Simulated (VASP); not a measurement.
# Ga2SnO (I4/mmm) in VASP: single point with PBE

Aim: the single point of Ga2SnO with PBE.

Everything below comes from runs of VASP 6.6.1. Logs are shortened: lines on timing, memory, paths and dates and some standing lists are left out, and cuts for length are marked.

**1. The cell of the first run**

The structure is tetragonal, space group I4/mmm (No. 139). Conventional cell: a = 5.423 Å, b = 5.423 Å, c = 4.912 Å, α = 90.00°, β = 90.00°, γ = 90.00°. Within 3.2 Å of Ga (site symmetry mmm) lie 2 Ga at 2.46 Å and 2 Sn at 2.71 Å and 2 O at 2.71 Å. Within 3.2 Å of Sn (site symmetry 4/mmm) lie 2 O at 2.46 Å and 4 Ga at 2.71 Å. O (site symmetry 4/mmm) has 2 Sn at 2.46 Å and 4 Ga at 2.71 Å within 3.2 Å.

The cell was generated, and may not be a known phase.

**2. Single point, PBE**

Contents of INCAR:

```
SYSTEM = Ga2SnO
PREC = Accurate ; ENCUT = 600
EDIFF = 1E-6 ; ISMEAR = 0
SIGMA = 0.15 ; LREAL = .FALSE.
LASPH = .TRUE. ; NELM = 120
ALGO = Normal ; ISIF = 2
LWAVE = .FALSE. ; LCHARG = .FALSE.
GGA = PE ; NBANDS = 31
GGA_COMPAT = .FALSE.
```

Contents of KPOINTS:

```
Automatic mesh
0
G
  4 4 4
  0 0 0
```

Contents of POSCAR:

```
Ga2SnO
1.0
   -2.7114849386      2.7114849386      2.4561794621
    2.7114849386     -2.7114849386      2.4561794621
    2.7114849386      2.7114849386     -2.4561794621
Ga Sn O
2 1 1
Direct
    0.5000000000      0.0000000000      0.5000000000
    0.0000000000      0.5000000000      0.5000000000
    0.0000000000      0.0000000000      0.0000000000
    0.5000000000      0.5000000000      0.0000000000
```

Potentials or basis: VASP PAW PBE potentials, release 64 (Ga_d, Sn_d, O).

The run is started by

```
cat potpaw_PBE.64/Ga_d/POTCAR potpaw_PBE.64/Sn_d/POTCAR potpaw_PBE.64/O/POTCAR > POTCAR
mpirun -np 1 vasp_std > vasp.out
```

OUTCAR:

```text
SYSTEM = Ga2SnO
   PREC = Accurate
   ENCUT = 600
   EDIFF = 1E-6
   ISMEAR = 0
   LREAL = .FALSE.
   LASPH = .TRUE.
   NELM = 120
   ISIF = 2
   GGA = PE

 ion  position               nearest neighbor table
   1  0.500  0.000  0.500-   2 2.46   2 2.46   3 2.71   3 2.71
   2  0.000  0.500  0.500-   1 2.46   1 2.46   3 2.71   3 2.71
   3  0.000  0.000  0.000-   4 2.46   4 2.46   1 2.71   2 2.71   1 2.71   2 2.71
   4  0.500  0.500  0.000-   3 2.46   3 2.46

  LATTYP: Found a body centered tetragonal cell.
 ALAT       =     5.4229698772
 C/A-ratio  =     0.9058429302

  Lattice vectors:

 A1 = (  -2.7114849386,   2.7114849386,   2.4561794621)
 A2 = (   2.7114849386,  -2.7114849386,   2.4561794621)
 A3 = (   2.7114849386,   2.7114849386,  -2.4561794621)

Analysis of symmetry for initial positions (statically):
=====================================================================
 Subroutine PRICEL returns:
 Original cell was already a primitive cell.

 Routine SETGRP: Setting up the symmetry group for a
 body centered tetragonal supercell.

 Subroutine GETGRP returns: Found 16 space group operations
 (whereof 16 operations were pure point group operations)
 out of a pool of 16 trial point group operations.

The static configuration has the point symmetry D_4h.

Analysis of symmetry for dynamics (positions and initial velocities):
=====================================================================
 Subroutine PRICEL returns:
 Original cell was already a primitive cell.

 Routine SETGRP: Setting up the symmetry group for a
 body centered tetragonal supercell.

 Subroutine GETGRP returns: Found 16 space group operations
 (whereof 16 operations were pure point group operations)
 out of a pool of 16 trial point group operations.

The dynamic configuration has the point symmetry D_4h.

 Subroutine INISYM returns: Found 16 space group operations
 (whereof 16 operations are pure point group operations),
 and found     1 'primitive' translations

----------------------------------------------------------------------------------------

                                     Primitive cell

  volume of cell :      72.2328

  direct lattice vectors                    reciprocal lattice vectors
    -2.711484939  2.711484939  2.456179462     0.000000000  0.184400803  0.203568187
     2.711484939 -2.711484939  2.456179462     0.184400803  0.000000000  0.203568187
     2.711484939  2.711484939 -2.456179462     0.184400803  0.184400803  0.000000000

  length of vectors
     4.553802663  4.553802663  4.553802663     0.274670098  0.274670098  0.260782117

  position of ions in fractional coordinates (direct lattice)
     0.500000000  0.000000000  0.500000000
     0.000000000  0.500000000  0.500000000
     0.000000000  0.000000000  0.000000000
     0.500000000  0.500000000  0.000000000

  ion indices of the primitive-cell ions
   primitive index   ion index
                 1           1
                 2           2
                 3           3
                 4           4

----------------------------------------------------------------------------------------

 KPOINTS: Automatic mesh

Automatic generation of k-mesh.
 Grid dimensions read from file:
 generate k-points for:    4    4    4

 Generating k-lattice:

  Cartesian coordinates                     Fractional coordinates (reciprocal lattice)
     0.000000000  0.046100201  0.050892047     0.250000000  0.000000000 -0.000000000
     0.046100201  0.000000000  0.050892047     0.000000000  0.250000000 -0.000000000
     0.046100201  0.046100201  0.000000000     0.000000000  0.000000000  0.250000000

  Length of vectors
     0.068667525  0.068667525  0.065195529

  Shift w.r.t. Gamma in fractional coordinates (k-lattice)
     0.000000000  0.000000000  0.000000000

 Subroutine IBZKPT returns following result:
 ===========================================

 Found     13 irreducible k-points:

 Following reciprocal coordinates:
            Coordinates               Weight
  0.000000  0.000000  0.000000      1.000000
  0.250000  0.000000 -0.000000      8.000000
  0.500000  0.000000 -0.000000      4.000000
  0.250000  0.250000 -0.000000      8.000000
  0.500000  0.250000 -0.000000     16.000000
 -0.250000  0.250000  0.000000      4.000000
  0.500000  0.500000 -0.000000      2.000000
  0.250000  0.250000  0.250000      2.000000
 -0.250000  0.250000  0.250000      4.000000
  0.500000  0.500000  0.250000      4.000000
 -0.250000  0.500000  0.250000      8.000000
 -0.250000 -0.250000  0.250000      2.000000
  0.500000  0.500000  0.500000      1.000000
   k-points           NKPTS =     13   k-points in BZ     NKDIM =     13   number of bands    NBANDS=     31
   number of dos      NEDOS =    301   number of ions     NIONS =      4
   total plane-waves  NPLWV =  46656
   dimension x,y,z NGX =    36 NGY =   36 NGZ =   36
   dimension x,y,z NGXF=    72 NGYF=   72 NGZF=   72
   ions per type =               2   1   1
   NGX,Y,Z   is equivalent  to a cutoff of  13.14, 13.14, 13.14 a.u.
   NGXF,Y,Z  is equivalent  to a cutoff of  26.29, 26.29, 26.29 a.u.
 SYSTEM =  Ga2SnO
   PREC   = accura    normal or accurate (medium, high low for compatibility)
   ISTART =      0    job   : 0-new  1-cont  2-samecut
   ICHARG =      2    charge: 1-file 2-atom 10-const
   ISPIN  =      1    spin polarized calculation?
   LNONCOLLINEAR =      F non collinear calculations
   LSORBIT =      F    spin-orbit coupling
   LASPH  =      T    aspherical Exc in radial PAW
   ENCUT  =  600.0 eV  44.10 Ry    6.64 a.u.   9.10  9.10  9.10*2*pi/ulx,y,z
   NELM   =    120;   NELMIN=  2; NELMDL= -5     # of ELM steps
   EDIFF  = 0.1E-05   stopping-criterion for ELM
   LREAL  =      F    real-space projection
   EDIFFG = 0.1E-04   stopping-criterion for IOM
   NSW    =      0    number of steps for IOM
   IBRION =     -1    ionic relax: 0-MD 1-quasi-New 2-CG
   NFREE  =      0    steps in history (QN), initial steepest desc. (CG)
   ISIF   =      2    stress and relaxation
   ISYM   =      2    0-nonsym 1-usesym 2-fastsym
   POTIM  = 0.5000    time-step for ionic-motion
   TEBEG  =    0.0;   TEEND  =   0.0 temperature during run
   PSTRESS=    0.0 pullay stress
   NELECT =      46.0000    total number of electrons
   NUPDOWN=      -1.0000    fix difference up-down
   EMIN   =  10.00;   EMAX   =-10.00  energy-range for DOS
   EFERMI =   0.00;   METHOD = LEGACY
   ISMEAR =     0;   SIGMA  =   0.15  broadening in eV -4-tet -1-fermi 0-gaus
   EFERMI_NEDOS =   21; number of points for ismear=-14 and -15
   IALGO  =     38    algorithm
   IMIX   =      4    mixing-type and parameters
     AMIX     =   0.40;   BMIX     =  1.00
     AMIX_MAG =   1.60;   BMIX_MAG =  1.00
  volume/ion in A,a.u.               =      18.06       121.86
  Fermi-wavevector in a.u.,A,eV,Ry     =   1.408475  2.661633 26.991280  1.983803
  Thomas-Fermi vector in A             =   2.530629
   LORBIT       =      0    0 simple, 1 ext, 2 COOP (PROOUT), +10 PAW based schemes
   GGA     = PE    functional components
   LHFCALC =     F    Hartree Fock is set to
   AEXX    =    0.0000 exact exchange contribution
   IVDW    =     0    specifies the selected vdW correction
   LEPSILON=     F    determine dielectric tensor
   LRPA    =     F    only Hartree local field effects (RPA)
 non-spin polarized calculation
 Gauss-broadening in eV      SIGMA  =   0.15
  energy-cutoff  :      600.00
  volume of cell :       72.23
 maximum number of plane-waves:      2438
   NGX = 19   NGY = 19   NGZ = 19

 number of electron      46.0000022 magnetization

 Free energy of the ion-electron system (eV)
  ---------------------------------------------------
  ext. energy  EPLUGINS =         0.00000000
  ---------------------------------------------------
  free energy    TOTEN  =       -15.54907423 eV

  energy without entropy =      -15.51685629  energy(sigma->0) =      -15.53296526

 E-fermi :   5.8028     XC(G=0): -10.7204

 val. band max:        5.7098268092   @ k =   0.2500   0.2500   0.2500
 cond. band min:       5.8137040147   @ k =   0.5000   0.5000   0.2500
 fundamental gap:      0.1038772055
 Fermi energy:         5.8028258234

 k-point     1 :       0.0000    0.0000    0.0000
  band No.  band energies     occupation
      1     -15.5889      2.00000
      2     -15.5609      2.00000
      3     -15.5209      2.00000
      4     -15.5084      2.00000
      5     -15.5084      2.00000
      6     -11.0095      2.00000
[... 23 lines left out ...]
     30      11.1295      0.00000
     31      12.0234      0.00000

 k-point     2 :       0.2500    0.0000   -0.0000
  band No.  band energies     occupation
      1     -15.5864      2.00000
      2     -15.5407      2.00000
      3     -15.5186      2.00000
      4     -15.5068      2.00000
      5     -15.5065      2.00000
      6     -10.9744      2.00000
[... 23 lines left out ...]
     30      13.6448      0.00000
     31      13.9594      0.00000

 k-point     3 :       0.5000    0.0000   -0.0000
  band No.  band energies     occupation
      1     -15.5841      2.00000
      2     -15.5204      2.00000
      3     -15.5177      2.00000
      4     -15.5050      2.00000
      5     -15.5031      2.00000
      6     -10.9437      2.00000
[... 23 lines left out ...]
     30      13.3529      0.00000
     31      15.8966      0.00000

 k-point     4 :       0.2500    0.2500   -0.0000
  band No.  band energies     occupation
      1     -15.5836      2.00000
      2     -15.5208      2.00000
      3     -15.5164      2.00000
      4     -15.5056      2.00000
      5     -15.5040      2.00000
      6     -10.9437      2.00000
[... 261 lines left out ...]
     30      14.9211      0.00000
     31      16.0538      0.00000

 k-point    12 :      -0.2500   -0.2500    0.2500
  band No.  band energies     occupation
      1     -15.5930      2.00000
      2     -15.5241      2.00000
      3     -15.5158      2.00000
      4     -15.5060      2.00000
      5     -15.5060      2.00000
      6     -10.9732      2.00000
[... 23 lines left out ...]
     30      13.1344      0.00000
     31      16.7765      0.00000

 k-point    13 :       0.5000    0.5000    0.5000
  band No.  band energies     occupation
      1     -15.5975      2.00000
      2     -15.5732      2.00000
      3     -15.5108      2.00000
      4     -15.5008      2.00000
      5     -15.5008      2.00000
      6     -10.8719      2.00000
[... 23 lines left out ...]
     30      15.0771      0.00000
     31      15.6730      0.00000

------------------------ aborting loop because EDIFF is reached ----------------------------------------

  FORCE on cell =-STRESS in cart. coord.  units (eV):
  Direction    XX          YY          ZZ          XY          YZ          ZX
  --------------------------------------------------------------------------------------
  -------------------------------------------------------------------------------------
  Total       -0.0904586     -0.0904586      0.0207135      0.0000000      0.0000000      0.0000000
  in kB       -2.0064398     -2.0064398      0.4594412      0.0000000      0.0000000      0.0000000
  external PRESSURE =      -1.1844795 kB  Pullay stress =       0.0000000 kB

 VOLUME and BASIS-vectors are now :
 -----------------------------------------------------------------------------
  energy-cutoff  :      600.00
  volume of cell :       72.23
      direct lattice vectors                 reciprocal lattice vectors
    -2.711484939  2.711484939  2.456179462     0.000000000  0.184400803  0.203568187
     2.711484939 -2.711484939  2.456179462     0.184400803  0.000000000  0.203568187
     2.711484939  2.711484939 -2.456179462     0.184400803  0.184400803  0.000000000

 POSITION                                       TOTAL-FORCE (eV/Angst)
 -----------------------------------------------------------------------------------
      0.00000      2.71148      0.00000        -0.000000     -0.000000      0.000000
      2.71148      0.00000      0.00000         0.000000      0.000000     -0.000000
      0.00000      0.00000      0.00000         0.000000      0.000000     -0.000000
      0.00000      0.00000      2.45618         0.000000      0.000000      0.000000
 -----------------------------------------------------------------------------------
    total drift:                                0.000000      0.000000     -0.000000

  FREE ENERGIE OF THE ION-ELECTRON SYSTEM (eV)
  ---------------------------------------------------
  free  energy   TOTEN  =       -15.5490742251 eV

  energy  without entropy=      -15.5168562906  energy(sigma->0) =      -15.53296526
```

Run time: 50 s. Hardware: 1 thread of Intel Xeon 8481C, shared host; peak memory 0.22 GiB.

What came out:

```
Free energy            : -15.5491 eV
Pressure               : -0.1 GPa
Band gap on the k mesh : zero (bands 23 and 24 overlap by 1.09 eV)
```

Caveat: the k points lie up to 0.43 Å⁻¹ apart, too coarse for converged energies and pressures of a metal; spin-orbit coupling is left out, which moves the levels of the heavy elements.

The gap in the log of VASP goes by the Fermi energy; the results here count the filled bands.